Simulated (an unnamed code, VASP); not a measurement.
# One calculation of GaSb, two programs

File INCAR:

```
SYSTEM = GaSb
PREC = Accurate
ENCUT = 500
EDIFF = 1E-6
ISMEAR = 0
SIGMA = 0.1
LREAL = .FALSE.
LASPH = .TRUE.
NELM = 120
ALGO = Normal
ISIF = 2
LWAVE = .FALSE.
LCHARG = .TRUE.
GGA = PE
LELF = .TRUE.
LVHAR = .TRUE.
NBANDS = 16
GGA_COMPAT = .FALSE.
```

The input KPOINTS:

```
Automatic mesh
0
G
  12 12 12
  0 0 0
```

POSCAR

```
GaSb
1.0
    0.0000000000      3.1815159447      3.1815159447
    3.1815159447      0.0000000000      3.1815159447
    3.1815159447      3.1815159447      0.0000000000
Ga Sb
1 1
Direct
    0.2500000000      0.2500000000      0.2500000000
    0.0000000000      0.0000000000      0.0000000000
```

Input for the unnamed code:

```yaml
crystal:
  lattice:
    - [0.0, 3.1815159447, 3.1815159447]
    - [3.1815159447, 0.0, 3.1815159447]
    - [3.1815159447, 3.1815159447, 0.0]
  atoms:
    - { symbol: Ga, position: [0.25, 0.25, 0.25] }
    - { symbol: Sb, position: [0.0, 0.0, 0.0] }
basis:
  ecutwfc: 420
kpoints:
  mp_grid: { grid: [12, 12, 12] }
hamiltonian:
  xc: pbe
scf:
  occupations: { method: gaussian, width: 0.1 }
output:
  forces: true
  stress: true
  eigenvalues: true
```

Alike in both runs: task single point; functional PBE; k mesh 12 × 12 × 12; occupations gaussian, width 0.1 eV; no spin polarisation.

|  | VASP | unnamed code |
| --- | --- | --- |
| version | VASP 6.6.1 | unnamed code |
| potentials or method | VASP PAW PBE potentials, release 64 (Ga_d, Sb), cutoff 500 eV | scalar-relativistic, plane waves, PAW |
| valence electrons in the cell | 18 | 28 |

```csv
,VASP,unnamed code,unnamed code less VASP
gap on the k mesh at the Fermi level (eV),none,none,-
pressure (GPa),-2.6,-2.7,-0.05
```

A gap of «none» marks a metal or a gap that the smearing closes. The functional is the same, so the differences come from potentials, cutoffs and numerics. VASP's potentials hold 18 valence electrons a cell and the unnamed code's 28, so a difference there can come from the potentials and not from the codes.

Spin-orbit coupling is off throughout.

Cost of the runs:

- unnamed code: 13 s of wall time on 1 thread (processor not recorded), started by `dft run input.yaml --threads 1 --pin off --max-ram 1331MiB --backend cpu --events-out ev --progress --plain --runs-dir out`.

Each run was timed once on a shared host, so it is rough. A time includes anything else that the run computed. The unnamed code was a development build.
